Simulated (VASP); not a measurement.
# ScH (I4/mmm) in VASP: a series of runs

ScH is run at these levels: PBE; tasks: single point, relaxation of cell and atoms.

All numbers are computed with VASP 6.6.1; they aren't measurements. Logs are shortened: lines on timing, memory, paths and dates and some standing lists are left out, and cuts for length are marked.

### Step 1. The cell of the first run

The typed cell holds 2 atoms: a = 3.212 Å, b = 3.212 Å, c = 3.214 Å, α = 59.99°, β = 59.99°, γ = 60.03°.

### Step 2. Single point, PBE

Contents of INCAR:

```
SYSTEM = ScH
PREC = Accurate
ENCUT = 520
EDIFF = 1E-6
ISMEAR = 0
SIGMA = 0.1
LREAL = .FALSE.
LASPH = .TRUE.
NELM = 80
ALGO = Normal
ISIF = 2
LWAVE = .FALSE.
LCHARG = .FALSE.
GGA = PE
NBANDS = 13
```

Contents of KPOINTS:

```
Automatic mesh
0
G
  14 14 14
  0 0 0
```

Contents of POSCAR:

```
ScH
1.0
    3.2117903045      0.0557933164      0.0128926406
    1.5562777460      2.8101237407      0.0181082391
    1.5806548681      0.9451685347      2.6334904118
Sc H
1 1
Direct
    0.0000000000      0.0000000000      0.0000000000
    0.5000000000      0.5000000000      0.5000000000
```

Potentials or basis: VASP PAW PBE potentials, release 64 (Sc_sv, H).

The run is started by

```sh
cat potpaw_PBE.64/Sc_sv/POTCAR potpaw_PBE.64/H/POTCAR > POTCAR
mpirun -np 1 vasp_std > vasp.out
```

OUTCAR:

```text
SYSTEM = ScH
   PREC = Accurate
   ENCUT = 520
   EDIFF = 1E-6
   ISMEAR = 0
   LREAL = .FALSE.
   LASPH = .TRUE.
   NELM = 80
   ISIF = 2
   GGA = PE

 ion  position               nearest neighbor table
   1  0.000  0.000  0.000-
   2  0.500  0.500  0.500-

  LATTYP: Found a face centered orthorhombic cell.
 ALAT       =     4.5411264513
 B/A-ratio  =     1.0007718306
 C/A-ratio  =     1.0007958344

  Lattice vectors:

 A1 = (  -1.6555125585,   2.7543304243,   0.0052155985)
 A2 = (   1.5562777460,   2.8101237407,   0.0181082391)
 A3 = (  -0.0243771221,   1.8649552060,  -2.6153821727)

Analysis of symmetry for initial positions (statically):
=====================================================================
 Subroutine PRICEL returns:
 Original cell was already a primitive cell.

 Routine SETGRP: Setting up the symmetry group for a
 face centered orthorhombic supercell.

 Subroutine GETGRP returns: Found  8 space group operations
 (whereof  8 operations were pure point group operations)
 out of a pool of  8 trial point group operations.

The static configuration has the point symmetry D_2h.

Analysis of symmetry for dynamics (positions and initial velocities):
=====================================================================
 Subroutine PRICEL returns:
 Original cell was already a primitive cell.

 Routine SETGRP: Setting up the symmetry group for a
 face centered orthorhombic supercell.

 Subroutine GETGRP returns: Found  8 space group operations
 (whereof  8 operations were pure point group operations)
 out of a pool of  8 trial point group operations.

The dynamic configuration has the point symmetry D_2h.

 Subroutine INISYM returns: Found  8 space group operations
 (whereof  8 operations are pure point group operations),
 and found     1 'primitive' translations

----------------------------------------------------------------------------------------

                                     Primitive cell

  volume of cell :      23.4483

  direct lattice vectors                    reciprocal lattice vectors
     3.211790305  0.055793316  0.012892641     0.314876502 -0.173565661 -0.126699635
     1.556277746  2.810123741  0.018108239    -0.005746491  0.359848700 -0.125701786
     1.580654868  0.945168535  2.633490412    -0.001502011 -0.001624652  0.381208804

  length of vectors
     3.212300745  3.212339299  3.213578242     0.381215225  0.381215225  0.381215225

  position of ions in fractional coordinates (direct lattice)
     0.000000000  0.000000000  0.000000000
     0.500000000  0.500000000  0.500000000

  ion indices of the primitive-cell ions
   primitive index   ion index
                 1           1
                 2           2

----------------------------------------------------------------------------------------

 KPOINTS: Automatic mesh

Automatic generation of k-mesh.
 Grid dimensions read from file:
 generate k-points for:   14   14   14

 Generating k-lattice:

  Cartesian coordinates                     Fractional coordinates (reciprocal lattice)
     0.022491179 -0.012397547 -0.009049974     0.071428571 -0.000000000 -0.000000000
    -0.000410464  0.025703479 -0.008978699    -0.000000000  0.071428571  0.000000000
    -0.000107286 -0.000116047  0.027229200     0.000000000  0.000000000  0.071428571

  Length of vectors
     0.027229659  0.027229659  0.027229659

  Shift w.r.t. Gamma in fractional coordinates (k-lattice)
     0.000000000  0.000000000  0.000000000

 Subroutine IBZKPT returns following result:
 ===========================================

 Found    428 irreducible k-points:

 Following reciprocal coordinates:
            Coordinates               Weight
  0.000000  0.000000  0.000000      1.000000
  0.071429 -0.000000 -0.000000      8.000000
  0.142857 -0.000000 -0.000000      8.000000
  0.214286 -0.000000 -0.000000      8.000000
  0.285714  0.000000 -0.000000      8.000000
  0.357143 -0.000000 -0.000000      8.000000
[... 16 lines left out ...]
  0.214286  0.142857 -0.000000      8.000000
  0.285714  0.142857 -0.000000      8.000000
 [... further k-points ...]
   k-points           NKPTS =    428   k-points in BZ     NKDIM =    428   number of bands    NBANDS=     13
   number of dos      NEDOS =    301   number of ions     NIONS =      2
   total plane-waves  NPLWV =  13824
   dimension x,y,z NGX =    24 NGY =   24 NGZ =   24
   dimension x,y,z NGXF=    48 NGYF=   48 NGZF=   48
   ions per type =               1   1
   NGX,Y,Z   is equivalent  to a cutoff of  12.42, 12.42, 12.42 a.u.
   NGXF,Y,Z  is equivalent  to a cutoff of  24.84, 24.84, 24.83 a.u.
 SYSTEM =  ScH
   PREC   = accura    normal or accurate (medium, high low for compatibility)
   ISTART =      0    job   : 0-new  1-cont  2-samecut
   ICHARG =      2    charge: 1-file 2-atom 10-const
   ISPIN  =      1    spin polarized calculation?
   LNONCOLLINEAR =      F non collinear calculations
   LSORBIT =      F    spin-orbit coupling
   LASPH  =      T    aspherical Exc in radial PAW
   ENCUT  =  520.0 eV  38.22 Ry    6.18 a.u.   5.97  5.97  5.98*2*pi/ulx,y,z
   NELM   =     80;   NELMIN=  2; NELMDL= -5     # of ELM steps
   EDIFF  = 0.1E-05   stopping-criterion for ELM
   LREAL  =      F    real-space projection
   EDIFFG = 0.1E-04   stopping-criterion for IOM
   NSW    =      0    number of steps for IOM
   IBRION =     -1    ionic relax: 0-MD 1-quasi-New 2-CG
   NFREE  =      0    steps in history (QN), initial steepest desc. (CG)
   ISIF   =      2    stress and relaxation
   ISYM   =      2    0-nonsym 1-usesym 2-fastsym
   POTIM  = 0.5000    time-step for ionic-motion
   TEBEG  =    0.0;   TEEND  =   0.0 temperature during run
   PSTRESS=    0.0 pullay stress
   NELECT =      12.0000    total number of electrons
   NUPDOWN=      -1.0000    fix difference up-down
   EMIN   =  10.00;   EMAX   =-10.00  energy-range for DOS
   EFERMI =   0.00;   METHOD = LEGACY
   ISMEAR =     0;   SIGMA  =   0.10  broadening in eV -4-tet -1-fermi 0-gaus
   EFERMI_NEDOS =   21; number of points for ismear=-14 and -15
   IALGO  =     38    algorithm
   IMIX   =      4    mixing-type and parameters
     AMIX     =   0.40;   BMIX     =  1.00
     AMIX_MAG =   1.60;   BMIX_MAG =  1.00
  volume/ion in A,a.u.               =      11.72        79.12
  Fermi-wavevector in a.u.,A,eV,Ry     =   1.309478  2.474554 23.330345  1.714732
  Thomas-Fermi vector in A             =   2.440074
   LORBIT       =      0    0 simple, 1 ext, 2 COOP (PROOUT), +10 PAW based schemes
   GGA     = PE    functional components
   LHFCALC =     F    Hartree Fock is set to
   AEXX    =    0.0000 exact exchange contribution
   IVDW    =     0    specifies the selected vdW correction
   LEPSILON=     F    determine dielectric tensor
   LRPA    =     F    only Hartree local field effects (RPA)
 non-spin polarized calculation
 Gauss-broadening in eV      SIGMA  =   0.10
  energy-cutoff  :      520.00
  volume of cell :       23.45
 maximum number of plane-waves:       644
   NGX = 11   NGY = 11   NGZ = 11

 number of electron      11.9999997 magnetization

 Free energy of the ion-electron system (eV)
  ---------------------------------------------------
  ext. energy  EPLUGINS =         0.00000000
  ---------------------------------------------------
  free energy    TOTEN  =       -10.32473379 eV

  energy without entropy =      -10.31604691  energy(sigma->0) =      -10.32039035

 E-fermi :   4.9698     XC(G=0): -10.6352

 val. band max:        4.9591789849   @ k =   0.2857  -0.2857   0.0714
 cond. band min:       4.9728569747   @ k =   0.3571   0.1429   0.1429
 fundamental gap:      0.0136779898
 Fermi energy:         4.9697618478

 k-point     1 :       0.0000    0.0000    0.0000
  band No.  band energies     occupation
      1     -44.3304      2.00000
      2     -22.7381      2.00000
      3     -22.7378      2.00000
      4     -22.7377      2.00000
      5      -3.5495      2.00000
      6       6.3891      0.00000
      7       6.3893      0.00000
      8       6.3950      0.00000
      9       7.8808      0.00000
     10       7.8867      0.00000
     11      12.8943      0.00000
     12      17.3146      0.00000
     13      18.8215      0.00000

 k-point     2 :       0.0714   -0.0000   -0.0000
  band No.  band energies     occupation
      1     -44.3266      2.00000
      2     -22.7644      2.00000
      3     -22.7411      2.00000
      4     -22.7409      2.00000
      5      -3.4289      2.00000
      6       6.2699      0.00000
      7       6.4398      0.00000
      8       6.4438      0.00000
      9       7.8264      0.00000
     10       7.8320      0.00000
     11      12.4989      0.00000
     12      17.4582      0.00000
     13      18.9851      0.00000

 k-point     3 :       0.1429   -0.0000   -0.0000
  band No.  band energies     occupation
      1     -44.3158      2.00000
      2     -22.8382      2.00000
      3     -22.7497      2.00000
      4     -22.7496      2.00000
      5      -3.0774      2.00000
      6       5.9130      0.00000
      7       6.5461      0.00000
      8       6.5505      0.00000
      9       7.7295      0.00000
     10       7.7339      0.00000
     11      11.6861      0.00000
     12      17.6310      0.00000
     13      19.4034      0.00000
[... 305 lines left out ...]
 k-point    23 :       0.2143    0.1429   -0.0000
  band No.  band energies     occupation
      1     -44.2993      2.00000
      2     -22.9028      2.00000
      3     -22.7872      2.00000
      4     -22.7831      2.00000
      5      -2.5703      2.00000
      6       5.5065      0.00000
      7       6.4303      0.00000
      8       6.8286      0.00000
      9       7.0905      0.00000
     10       8.1468      0.00000
     11      11.5297      0.00000
     12      17.5543      0.00000
     13      17.9674      0.00000

 k-point    24 :       0.2857    0.1429   -0.0000
  band No.  band energies     occupation
      1     -44.2841      2.00000
      2     -22.9953      2.00000
      3     -22.8031      2.00000
      4     -22.7976      2.00000
      5      -2.0325      2.00000
      6       5.0481      0.26788
      7       5.9770      0.00000
      8       6.8418      0.00000
      9       7.4867      0.00000
     10       8.3402      0.00000
     11      11.1986      0.00000
     12      16.5765      0.00000
     13      17.8031      0.00000

 [... further k-points ...]

------------------------ aborting loop because EDIFF is reached ----------------------------------------

  FORCE on cell =-STRESS in cart. coord.  units (eV):
  Direction    XX          YY          ZZ          XY          YZ          ZX
  --------------------------------------------------------------------------------------
  -------------------------------------------------------------------------------------
  Total        0.0137759      0.0124962      0.0131072      0.0011400     -0.0009841     -0.0015415
  in kB        0.9412823      0.8538423      0.8955928      0.0778954     -0.0672443     -0.1053244
  external PRESSURE =       0.8969058 kB  Pullay stress =       0.0000000 kB

 VOLUME and BASIS-vectors are now :
 -----------------------------------------------------------------------------
  energy-cutoff  :      520.00
  volume of cell :       23.45
      direct lattice vectors                 reciprocal lattice vectors
     3.211790305  0.055793316  0.012892641     0.314876502 -0.173565661 -0.126699635
     1.556277746  2.810123741  0.018108239    -0.005746491  0.359848700 -0.125701786
     1.580654868  0.945168535  2.633490412    -0.001502011 -0.001624652  0.381208804

 POSITION                                       TOTAL-FORCE (eV/Angst)
 -----------------------------------------------------------------------------------
      0.00000      0.00000      0.00000         0.000000      0.000000      0.000000
      3.17436      1.90554      1.33225        -0.000000     -0.000000      0.000000
 -----------------------------------------------------------------------------------
    total drift:                               -0.000000      0.000000      0.000000

  FREE ENERGIE OF THE ION-ELECTRON SYSTEM (eV)
  ---------------------------------------------------
  free  energy   TOTEN  =       -10.3247337866 eV

  energy  without entropy=      -10.3160469107  energy(sigma->0) =      -10.32039035
```

Run time: 4.3 min. Hardware: 1 thread of AMD EPYC 7R43 (Zen 3), shared host; peak memory 0.2 GiB.

Results:

```yaml
Free_energy: -10.3247 eV
Pressure: 0.1 GPa
Band_gap_on_the_k_mesh: zero (bands 6 and 7 overlap by 1.72 eV)
```

Levels at points of the mesh, in eV from the Fermi level:
| k point | band 2 | band 3 | band 4 | band 5 | band 6 | band 7 | band 8 | band 9 | band 10 | band 11 |
| --- | --- | --- | --- | --- | --- | --- | --- | --- | --- | --- |
| (0.00, 0.00, 0.00) | -27.71 | -27.71 | -27.71 | -8.52 | 1.42 | 1.42 | 1.43 | 2.91 | 2.92 | 7.92 |
| (0.50, 0.00, 0.00) | -28.22 | -27.77 | -27.77 | -4.86 | -2.47 | 1.05 | 1.06 | 3.93 | 3.93 | 6.74 |
| (0.50, 0.50, 0.00) | -28.17 | -27.88 | -27.88 | -6.05 | -1.01 | 1.21 | 3.92 | 4.24 | 4.25 | 6.36 |
| (0.50, 0.00, 0.50) | -28.17 | -27.88 | -27.88 | -6.05 | -1.01 | 1.20 | 3.92 | 4.24 | 4.25 | 6.35 |
| (0.00, 0.50, 0.50) | -28.17 | -27.88 | -27.88 | -6.05 | -1.01 | 1.20 | 3.92 | 4.24 | 4.25 | 6.35 |

(Part 1 of 2 ends here.)
